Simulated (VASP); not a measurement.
# Si2Ge3: relaxation of cell and atoms with PBE

Si2Ge3:

```
Si Ge
1.0
     5.11460    0.00000    0.00000
     0.00000    5.11460    0.00000
     0.00000    0.00000    9.48199
Si Ge
4 6
Direct
  0.68015 0.31985 0.00000
  0.31985 0.68015 0.00000
  0.18015 0.18015 0.50000
  0.81985 0.81985 0.50000
  0.00000 0.00000 0.71505
  0.50000 0.50000 0.21505
  0.50000 0.50000 0.78495
  0.00000 0.00000 0.28495
  0.00000 0.00000 0.00000
  0.50000 0.50000 0.50000
```

The cell was generated, and may not be a known phase.

- Program: VASP 6.6.1
- Task: relaxation of cell and atoms
- Functional: PBE
- Potentials or basis: VASP PAW PBE potentials, release 64 (Si, Ge_d)
- Cutoff: 600 eV
- k mesh: 8 × 8 × 4
- Occupations: gaussian, width 0.1 eV
- Spin: no spin polarisation
- Dipole correction: no
- Further INCAR settings: ALGO = Fast; EDIFF = 1e-06; IBRION = 2; EDIFFG = -0.01; NSW = 100; ISIF = 3

* Relaxed volume: 24.88 Å³/atom
* Relaxed cell: a = 5.137 Å, b = 5.137 Å, c = 9.429 Å, α = 90.00°, β = 90.00°, γ = 90.00°
* Space group after relaxing (to 0.1 Å): P4_2/mnm (No. 136)
* Energy gained by relaxing: 0.4 meV/atom
* Ionic steps: 9
* Pressure after relaxing: 0.0 GPa
* Largest force after relaxing: 0.009 eV/Å
* Band gap on the k mesh: zero (bands 50 and 51 overlap by 1.06 eV)

Forces in eV/Å, atoms in the order of the input:
```
Si   0.006 -0.006  0.000
Si  -0.006  0.006  0.000
Si   0.006  0.006  0.000
Si  -0.006 -0.006  0.000
Ge   0.000  0.000 -0.009
Ge   0.000  0.000 -0.009
Ge   0.000  0.000  0.009
Ge   0.000  0.000  0.009
Ge   0.000  0.000  0.000
Ge   0.000  0.000  0.000
```

Step by step:
```tsv
step	energy change (eV)	largest force (eV/Å)	pressure (GPa)	volume (Å³)
1	0.0000	0.0430	-0.03	248.04
2	-0.0031	0.0538	0.17	247.86
3	-0.0031	0.0550	0.17	247.86
4	-0.0043	0.0273	0.02	248.73
5	-0.0043	0.0218	-0.04	248.98
6	-0.0043	0.0239	0.01	248.89
7	-0.0043	0.0228	-0.05	248.93
8	-0.0044	0.0131	0.08	248.80
9	-0.0044	0.0086	-0.01	248.82
```

Final structure:
```xyz
10
Lattice="5.1370 0.0000 0.0000 0.0000 5.1370 0.0000 0.0000 0.0000 9.4287" Properties=species:S:1:pos:R:3 pbc="T T T"
Si    3.4948    1.6423    0.0000
Si    1.6423    3.4948    0.0000
Si    0.9263    0.9263    4.7144
Si    4.2108    4.2108    4.7144
Ge    0.0000    0.0000    6.7469
Ge    2.5685    2.5685    2.0325
Ge    2.5685    2.5685    7.3962
Ge    0.0000    0.0000    2.6819
Ge    0.0000    0.0000    0.0000
Ge    2.5685    2.5685    4.7144
```

Levels at points of the mesh, in eV from the Fermi level:
```
           k point  band 48  band 49  band 50  band 51  band 52  band 53
(0.00, 0.00, 0.00)    -1.10    -1.09    -0.72     0.14     0.28     0.28
(0.50, 0.00, 0.00)    -1.52    -1.44    -1.44    -0.25    -0.25     2.24
(0.50, 0.50, 0.00)    -0.77     0.77     0.77     0.93     0.93     1.08
(0.00, 0.00, 0.50)    -0.92    -0.91    -0.91     0.12     0.12     0.15
(0.50, 0.00, 0.50)    -0.90    -0.82    -0.82     0.37     0.37     0.79
(0.50, 0.50, 0.50)    -0.65    -0.17    -0.17     0.31     0.31     1.56
```

Run time: 28 min on 4 MPI ranks on Oxide Virtual Turin-like Processor, on a shared host, peak memory 0.79 GiB a rank.
